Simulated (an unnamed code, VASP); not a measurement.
## LiSi2N2: VASP beside the unnamed code

```
Li Si N
1.0
     2.89821    0.00000    0.00000
    -1.44911    2.50993    0.00000
     0.00000    0.00000    9.11371
Li Si N
1 2 2
Direct
  0.00000 0.00000 0.00000
  0.33333 0.66667 0.25322
  0.66667 0.33333 0.74678
  0.33333 0.66667 0.68016
  0.66667 0.33333 0.31984
```

Change from the starting cell: species swapped into the Y2H2C type (P-3m1, No. 164).

Alike in both runs: task relaxation of cell and atoms; functional PBE; k mesh 12 × 12 × 4; occupations gaussian, width 0.1 eV; no spin polarisation.

|  | VASP | unnamed code |
| --- | --- | --- |
| version | VASP 6.6.1 | unnamed code |
| potentials or method | VASP PAW PBE potentials, release 64 (Li_sv, Si, N_h) | scalar-relativistic, plane waves, PAW |
| plane-wave cutoff (eV) | 1330 | 420 |
| valence electrons in the cell | 21 | 21 |

The unnamed code gave:

```
gap on the k mesh at the Fermi level, each at its own relaxed structure (eV)  : none
relaxed volume (Å³/atom)                                                      : 13.73
relaxed length of the cell vector where the two differ most in proportion (Å) : 9.459
```

Problem. Which values does VASP return?

Solution. gap on the k mesh at the Fermi level, each at its own relaxed structure (eV): none; relaxed volume (Å³/atom): 13.49; relaxed length of the cell vector where the two differ most in proportion (Å): 9.285.

A gap of «none» marks a metal or a gap that the smearing closes.

Run times:

|  | VASP | unnamed code |
| --- | --- | --- |
| wall time | not given | 28 s |
| run on | 1 core | 1 thread |
| processor | Intel Xeon Platinum 8488C (Sapphire Rapids) | Intel Xeon 6975P-C (Granite Rapids) |
| launch command | `mpirun -np 1 vasp_std > vasp.out` | `dft run input.yaml --threads 1 --pin off --max-ram 2560MiB --backend cpu --events-out ev --progress --plain --runs-dir out` |

Each time is that of a single run on a host shared with other jobs, which can slow it. The unnamed code's time covers its whole relaxation, of 10 steps. The unnamed code was a development build. These times show the scale of the cost.
